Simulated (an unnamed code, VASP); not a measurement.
# BaNb: VASP beside the unnamed code

Contents of INCAR:

```
SYSTEM = BaNb
  PREC = Accurate
  ENCUT = 600
  EDIFF = 1E-6
  ISMEAR = 0
  SIGMA = 0.1
  LREAL = .FALSE.
  LASPH = .TRUE.
  NELM = 60
  ALGO = Fast
  ISIF = 3
  LWAVE = .FALSE.
  LCHARG = .FALSE.
  GGA = PE
  IBRION = 2
  NSW = 100
  EDIFFG = -0.01
```

The input KPOINTS:

```
regular mesh
0
G
  18 18 10
  0 0 0
```

File POSCAR:

```
BaNb
1.0
    3.2445141743      0.0000000000      0.0000000000
   -1.6222570871      2.8098316979      0.0000000000
    0.0000000000      0.0000000000      5.9350963190
Ba Nb
1 1
Direct
    0.0000000000      0.0000000000      0.0000000000
    0.6666666667      0.3333333333      0.5000000000
```

Input for the unnamed code:

```yaml
crystal:
  lattice:
    - [3.2445141743, 0.0, 0.0]
    - [-1.6222570871, 2.8098316979, 0.0]
    - [0.0, 0.0, 5.935096319]
  atoms:
    - { symbol: Ba, position: [0.0, 0.0, 0.0] }
    - { symbol: Nb, position: [0.6666666667, 0.3333333333, 0.5] }
basis:
  ecutwfc: 420
kpoints:
  mp_grid: { grid: [18, 18, 10] }
hamiltonian:
  xc: pbe
scf:
  occupations: { method: gaussian, width: 0.1 }
output:
  forces: true
  stress: true
  eigenvalues: true
relax:
  adjacent_minimum: "off"
  f_tol: 0.01
  max_steps: 80
  cell: { stress_tol: 0.05 }
```

Alike in both runs: task relaxation of cell and atoms; functional PBE; k mesh 18 × 18 × 10; occupations gaussian, width 0.1 eV; no spin polarisation.

|  | VASP | unnamed code |
| --- | --- | --- |
| version | VASP 6.6.1 | unnamed code |
| potentials or method | VASP PAW PBE potentials, release 64 (Ba_sv, Nb_sv) | scalar-relativistic, plane waves, PAW |
| plane-wave cutoff (eV) | 600 | 420 |
| valence electrons in the cell | 23 | 23 |

|  | VASP | unnamed code | unnamed code less VASP |
| --- | --- | --- | --- |
| gap on the k mesh at the Fermi level, each at its own relaxed structure (eV) | none | none | - |
| relaxed volume (Å³/atom) | 27.93 | 27.12 | -0.815 |
| relaxed length of the cell vector where the two differ most in proportion (Å) | 5.954 | 5.892 | -0.0614 |

A gap of «none» marks a metal or a gap that the smearing closes.

Neither program's run includes spin-orbit coupling.

Time and hardware:

- unnamed code: 155 s of wall time on 1 thread of an Intel Xeon Platinum 8259CL (Skylake/Cascade Lake), started by `dft run input.yaml --threads 1 --pin off --max-ram 2560MiB --backend cpu --events-out ev --progress --plain --runs-dir out`.

Each run was timed once on a shared host, so it is rough. The unnamed code's time covers its whole relaxation, of 5 steps. The unnamed code was a development build. These times show the scale of the cost.
